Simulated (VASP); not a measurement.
# C in VASP: single point with PBE+D3(BJ)

Aim: the single point of C with PBE+D3(BJ).

Program: VASP 6.6.1. These are calculated values, not measurements. Logs are shortened: lines on timing, memory, paths and dates and some standing lists are left out, and cuts for length are marked.

## (1) The cell of the first run

The cell holds a slab with vacuum, 4 atoms: a = 2.466 Å, b = 2.466 Å, c = 17.500 Å, α = 90.00°, β = 90.00°, γ = 120.00°.

## (2) Single point, PBE+D3(BJ) (layers slid over each other)

The input, INCAR:

```
  PREC = Accurate
  ENCUT = 520
  EDIFF = 1E-6
  ISMEAR = 0
  SIGMA = 0.1
  LREAL = False
  LASPH = True
  NELM = 60
  ALGO = Normal
  ISIF = 2
  LWAVE = False
  LCHARG = True
  LDIPOL = True
  IDIPOL = 3
  DIPOL = 0.5 0.5 0.345
  GGA = PE
  IVDW = 12
  LELF = True
  LVHAR = True
  LVACPOTAV = True
  NBANDS = 16
```

The input, KPOINTS:

```
Automatic mesh
0
Gamma
  15 15 1
```

The input, POSCAR:

```
C
1.0
    2.4657189589      0.0000000000      0.0000000000
   -1.2328594795      2.1353752570      0.0000000000
    0.0000000000      0.0000000000     17.5000000000
C
4
Direct
    0.3333333333      0.6666666667      0.2571428571
    0.6666666667      0.3333333333      0.2571428571
    0.5000000000      1.3333333333      0.4320000000
    0.8333333333      1.0000000000      0.4320000000
```

Potentials or basis: VASP PAW PBE potentials, release 64 (C).

Command:

```console
> cat potpaw_PBE.64/C/POTCAR > POTCAR
> mpirun -np 1 vasp_std > vasp.out
```

OUTCAR:

```text
PREC = Accurate
   ENCUT = 520
   EDIFF = 1E-6
   ISMEAR = 0
   LREAL = False
   LASPH = True
   NELM = 60
   ISIF = 2
   GGA = PE
   IVDW = 12
 IVDW          = 12

 ion  position               nearest neighbor table
   1  0.333  0.667  0.257-   2 1.42   2 1.42   2 1.42
   2  0.667  0.333  0.257-   1 1.42   1 1.42   1 1.42
   3  0.500  0.333  0.432-   4 1.42   4 1.42   4 1.42
   4  0.833  0.000  0.432-   3 1.42   3 1.42   3 1.42

  LATTYP: Found a hexagonal cell.
 ALAT       =     2.4657189589
 C/A-ratio  =     7.0973214270

  Lattice vectors:

 A1 = (   2.4657189589,   0.0000000000,   0.0000000000)
 A2 = (  -1.2328594795,   2.1353752570,   0.0000000000)
 A3 = (   0.0000000000,   0.0000000000,  17.5000000000)

Analysis of symmetry for initial positions (statically):
=====================================================================
 Subroutine PRICEL returns:
 Original cell was already a primitive cell.

 Routine SETGRP: Setting up the symmetry group for a
 hexagonal supercell.

 Subroutine GETGRP returns: Found  2 space group operations
 (whereof  1 operations were pure point group operations)
 out of a pool of 24 trial point group operations.

The static configuration has the point symmetry C_1 .
 The point group associated with its full space group is S_2 .

Analysis of symmetry for dynamics (positions and initial velocities):
=====================================================================
 Subroutine PRICEL returns:
 Original cell was already a primitive cell.

 Routine SETGRP: Setting up the symmetry group for a
 hexagonal supercell.

 Subroutine GETGRP returns: Found  2 space group operations
 (whereof  1 operations were pure point group operations)
 out of a pool of 24 trial point group operations.

The dynamic configuration has the point symmetry C_1 .
 The point group associated with its full space group is S_2 .

 Subroutine INISYM returns: Found  2 space group operations
 (whereof  1 operations are pure point group operations),
 and found     1 'primitive' translations

----------------------------------------------------------------------------------------

                                     Primitive cell

  volume of cell :      92.1416

  direct lattice vectors                    reciprocal lattice vectors
     2.465718959  0.000000000  0.000000000     0.405561224  0.234150882  0.000000000
    -1.232859480  2.135375257  0.000000000     0.000000000  0.468301764  0.000000000
     0.000000000  0.000000000 17.500000000     0.000000000  0.000000000  0.057142857

  length of vectors
     2.465718959  2.465718959 17.500000000     0.468301764  0.468301764  0.057142857

  position of ions in fractional coordinates (direct lattice)
     0.333333333  0.666666667  0.257142857
     0.666666667  0.333333333  0.257142857
     0.500000000  0.333333333  0.432000000
     0.833333333  0.000000000  0.432000000

  ion indices of the primitive-cell ions
   primitive index   ion index
                 1           1
                 2           2
                 3           3
                 4           4

----------------------------------------------------------------------------------------

 KPOINTS: Automatic mesh

Automatic generation of k-mesh.
 Grid dimensions read from file:
 generate k-points for:   15   15    1

 Generating k-lattice:

  Cartesian coordinates                     Fractional coordinates (reciprocal lattice)
     0.027037415  0.015610059  0.000000000     0.066666667  0.000000000  0.000000000
     0.000000000  0.031220118  0.000000000     0.000000000  0.066666667  0.000000000
     0.000000000  0.000000000  0.057142857     0.000000000  0.000000000  1.000000000

  Length of vectors
     0.031220118  0.031220118  0.057142857

  Shift w.r.t. Gamma in fractional coordinates (k-lattice)
     0.000000000  0.000000000  0.000000000

 Subroutine IBZKPT returns following result:
 ===========================================

 Found    113 irreducible k-points:

 Following reciprocal coordinates:
            Coordinates               Weight
  0.000000  0.000000  0.000000      1.000000
  0.066667  0.000000  0.000000      2.000000
  0.000000  0.066667  0.000000      2.000000
 -0.066667  0.066667  0.000000      2.000000
  0.133333 -0.000000  0.000000      2.000000
  0.000000  0.133333  0.000000      2.000000
[... 16 lines left out ...]
  0.066667  0.066667  0.000000      2.000000
 -0.066667  0.133333  0.000000      2.000000
 [... further k-points ...]
   k-points           NKPTS =    113   k-points in BZ     NKDIM =    113   number of bands    NBANDS=     16
   number of dos      NEDOS =    301   number of ions     NIONS =      4
   total plane-waves  NPLWV =  45360
   dimension x,y,z NGX =    18 NGY =   18 NGZ =  140
   dimension x,y,z NGXF=    36 NGYF=   36 NGZF=  280
   ions per type =               4
   NGX,Y,Z   is equivalent  to a cutoff of  12.14, 12.14, 13.30 a.u.
   NGXF,Y,Z  is equivalent  to a cutoff of  24.27, 24.27, 26.60 a.u.
 SYSTEM =  unknown system
   PREC   = accura    normal or accurate (medium, high low for compatibility)
   ISTART =      0    job   : 0-new  1-cont  2-samecut
   ICHARG =      2    charge: 1-file 2-atom 10-const
   ISPIN  =      1    spin polarized calculation?
   LNONCOLLINEAR =      F non collinear calculations
   LSORBIT =      F    spin-orbit coupling
   LASPH  =      T    aspherical Exc in radial PAW
   ENCUT  =  520.0 eV  38.22 Ry    6.18 a.u.   4.58  4.58 32.54*2*pi/ulx,y,z
   NELM   =     60;   NELMIN=  2; NELMDL= -5     # of ELM steps
   EDIFF  = 0.1E-05   stopping-criterion for ELM
   LREAL  =      F    real-space projection
[... 7 lines left out ...]
   TEBEG  =    0.0;   TEEND  =   0.0 temperature during run
   PSTRESS=    0.0 pullay stress
   NELECT =      16.0000    total number of electrons
   NUPDOWN=      -1.0000    fix difference up-down
   EMIN   =  10.00;   EMAX   =-10.00  energy-range for DOS
   EFERMI =   0.00;   METHOD = LEGACY
   ISMEAR =     0;   SIGMA  =   0.10  broadening in eV -4-tet -1-fermi 0-gaus
   EFERMI_NEDOS =   21; number of points for ismear=-14 and -15
   IALGO  =     38    algorithm
   IMIX   =      4    mixing-type and parameters
     AMIX     =   0.40;   BMIX     =  1.00
     AMIX_MAG =   1.60;   BMIX_MAG =  1.00
  volume/ion in A,a.u.               =      23.04       155.45
  Fermi-wavevector in a.u.,A,eV,Ry     =   0.913334  1.725951 11.349690  0.834179
  Thomas-Fermi vector in A             =   2.037833
   LORBIT       =      0    0 simple, 1 ext, 2 COOP (PROOUT), +10 PAW based schemes
   GGA     = PE    functional components
   LHFCALC =     F    Hartree Fock is set to
   AEXX    =    0.0000 exact exchange contribution
   IVDW    =    12    specifies the selected vdW correction
   LEPSILON=     F    determine dielectric tensor
   LRPA    =     F    only Hartree local field effects (RPA)
 non-spin polarized calculation
 Gauss-broadening in eV      SIGMA  =   0.10
  energy-cutoff  :      520.00
  volume of cell :       92.14
 maximum number of plane-waves:      2521
   NGX =  9   NGY =  9   NGZ = 65

 dipolmoment           0.000000      0.000000      0.000002 electrons x Angstroem

 number of electron      15.9999998 magnetization

 dipolmoment           0.000000      0.000000     -0.000001 electrons x Angstroem

 Free energy of the ion-electron system (eV)
  ---------------------------------------------------
  ext. energy  EPLUGINS =         0.00000000
  ---------------------------------------------------
  free energy    TOTEN  =       -36.80941268 eV

  energy without entropy =      -36.80937810  energy(sigma->0) =      -36.80939539

 E-fermi :  -0.8823     XC(G=0):  -4.3729

 val. band max:       -1.0658042608   @ k =   0.3333   0.3333   0.0000
 cond. band min:      -0.6987995084   @ k =   0.3333   0.3333   0.0000
 fundamental gap:      0.3670047524
 Fermi energy:        -0.8823018961

 k-point     1 :       0.0000    0.0000    0.0000
  band No.  band energies     occupation
      1     -20.5258      2.00000
      2     -20.2280      2.00000
      3      -9.1881      2.00000
      4      -7.6866      2.00000
      5      -3.9019      2.00000
      6      -3.8872      2.00000
[... 8 lines left out ...]
     15       7.4571      0.00000
     16       7.4692      0.00000

 k-point     2 :       0.0667    0.0000    0.0000
  band No.  band energies     occupation
      1     -20.4198      2.00000
      2     -20.1237      2.00000
      3      -9.0607      2.00000
      4      -7.5643      2.00000
      5      -4.3223      2.00000
      6      -4.2969      2.00000
[... 8 lines left out ...]
     15       7.5277      0.00000
     16       7.8744      0.00000

 k-point     3 :       0.0000    0.0667    0.0000
  band No.  band energies     occupation
      1     -20.4198      2.00000
      2     -20.1237      2.00000
      3      -9.0605      2.00000
      4      -7.5644      2.00000
      5      -4.3262      2.00000
      6      -4.2930      2.00000
[... 8 lines left out ...]
     15       7.5444      0.00000
     16       7.9011      0.00000

 k-point     4 :      -0.0667    0.0667    0.0000
  band No.  band energies     occupation
      1     -20.4198      2.00000
      2     -20.1237      2.00000
      3      -9.0604      2.00000
      4      -7.5645      2.00000
      5      -4.3293      2.00000
      6      -4.2891      2.00000
[... 8 lines left out ...]
     15       7.5580      0.00000
     16       7.9091      0.00000
[... 324 lines left out ...]
 k-point    22 :      -0.4667    0.4667    0.0000
  band No.  band energies     occupation
      1     -15.5831      2.00000
      2     -15.4021      2.00000
      3     -13.7661      2.00000
      4     -13.6072      2.00000
      5      -7.2654      2.00000
      6      -7.2095      2.00000
[... 8 lines left out ...]
     15      11.0004      0.00000
     16      11.5000      0.00000

 k-point    23 :       0.0667    0.0667    0.0000
  band No.  band energies     occupation
      1     -20.2082      2.00000
      2     -19.9155      2.00000
      3      -8.8066      2.00000
      4      -7.3209      2.00000
      5      -5.0352      2.00000
      6      -5.0352      2.00000
[... 8 lines left out ...]
     15       7.7158      0.00000
     16       8.5304      0.00000

 k-point    24 :      -0.0667    0.1333    0.0000
  band No.  band energies     occupation
      1     -20.2081      2.00000
      2     -19.9156      2.00000
      3      -8.8059      2.00000
      4      -7.3218      2.00000
      5      -5.0621      2.00000
      6      -5.0060      2.00000
[... 8 lines left out ...]
     15       7.7560      0.00000
     16       8.5639      0.00000

 [... further k-points ...]

------------------------ aborting loop because EDIFF is reached ----------------------------------------

 Edisp (eV)   -0.50988

 E8    (eV) :    -0.1540

  FORCE on cell =-STRESS in cart. coord.  units (eV):
  Direction    XX          YY          ZZ          XY          YZ          ZX
  --------------------------------------------------------------------------------------
  -------------------------------------------------------------------------------------
  Total       0.04686     0.06312     0.65739    -0.05031    -0.04292     0.08455
  in kB       0.81473     1.09751    11.43079    -0.87480    -0.74630     1.47023
  external pressure =        4.45 kB  Pullay stress =        0.00 kB

 VOLUME and BASIS-vectors are now :
 -----------------------------------------------------------------------------
  energy-cutoff  :      520.00
  volume of cell :       92.14
      direct lattice vectors                 reciprocal lattice vectors
     2.465718959  0.000000000  0.000000000     0.405561224  0.234150882  0.000000000
    -1.232859480  2.135375257  0.000000000     0.000000000  0.468301764  0.000000000
     0.000000000  0.000000000 17.500000000     0.000000000  0.000000000  0.057142857

 POSITION                                       TOTAL-FORCE (eV/Angst)
 -----------------------------------------------------------------------------------
     -0.00000      1.42358      4.50000        -0.013669      0.008522     -0.125848
      1.23286      0.71179      4.50000        -0.013966      0.005511     -0.097292
      0.82191      0.71179      7.56000         0.013966     -0.005511      0.097292
      2.05477      0.00000      7.56000         0.013669     -0.008522      0.125848
 -----------------------------------------------------------------------------------
    total drift:                               -0.000000      0.000000     -0.000043

  FREE ENERGIE OF THE ION-ELECTRON SYSTEM (eV)
  ---------------------------------------------------
  free  energy   TOTEN  =       -37.3192891330 eV

  energy  without entropy=      -37.3192545472  energy(sigma->0) =      -37.31927184

 vacuum level on the upper side and lower side of the slab         3.451         3.451
```

Run time: 94 s. Hardware: 1 thread of Intel Xeon 6975P-C (Granite Rapids), shared host; peak memory 0.27 GiB.

What came out:

- Free energy: -37.3193 eV
- Largest force: 0.127 eV/Å
- Dispersion energy per atom: -0.127 eV

Forces on the atoms (eV/Å):
```
C   -0.014  0.009 -0.126
C   -0.014  0.006 -0.097
C    0.014 -0.006  0.097
C    0.014 -0.009  0.126
```

Caveat: the cell differs from its parent crystal (layers slid over each other).
